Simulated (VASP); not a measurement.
Here is a VASP 6.6.1 calculation.

The input POSCAR:

```
Be
1.0
    2.2645998697      0.0000000000      0.0000000000
   -1.1322999349      1.9612010165      0.0000000000
    0.0000000000      0.0000000000      3.5612588026
Be
2
Direct
    0.3333333333      0.6666666667      0.2500000000
    0.6666666667      0.3333333333      0.7500000000
```

INCAR.step1

```
PREC = Accurate
ENCUT = 520
ISMEAR = 1
SIGMA = 0.6
LREAL = F
LASPH = T
NELM = 80
NBANDS = 9
GGA = PE
ALGO = Normal
EDIFF = 1E-4
LWAVE = T
LCHARG = F
```

The input INCAR.step2:

```
PREC = Accurate
ENCUT = 520
EDIFF = 1E-6
ISMEAR = 1
SIGMA = 0.6
LREAL = F
LASPH = T
NELM = 80
ALGO = Normal
ISIF = 2
LWAVE = F
LCHARG = F
METAGGA = R2SCAN
LMIXTAU = T
NBANDS = 9
ISTART = 1
```

KPOINTS

```
Automatic mesh
0
Gamma
  16 16 9
```

Potentials or basis: VASP PAW PBE potentials, release 64 (Be).

The run is started by

```sh
$ cat potpaw_PBE.64/Be/POTCAR > POTCAR
$ cp INCAR.step1 INCAR
$ mpirun -np 1 vasp_std > vasp.out
$ cp INCAR.step2 INCAR
$ mpirun -np 1 vasp_std > vasp.out
```

**Question.** Estimate the pressure.

**Answer.** 0.2 GPa.

**Question.** Estimate the band gap on the k mesh.

**Answer.** Zero (bands 2 and 3 overlap by 1.70 eV).

Caveat: so wide a smearing shifts energies and pressures; the PAW data sets were made with another functional, which shifts forces and pressure a little.

Run time: the r2SCAN single point behind this (2 atoms in its input) took 55 s of wall time on one MPI rank of Intel Xeon Platinum 8488C (Sapphire Rapids). The host was shared, so the time is rough.
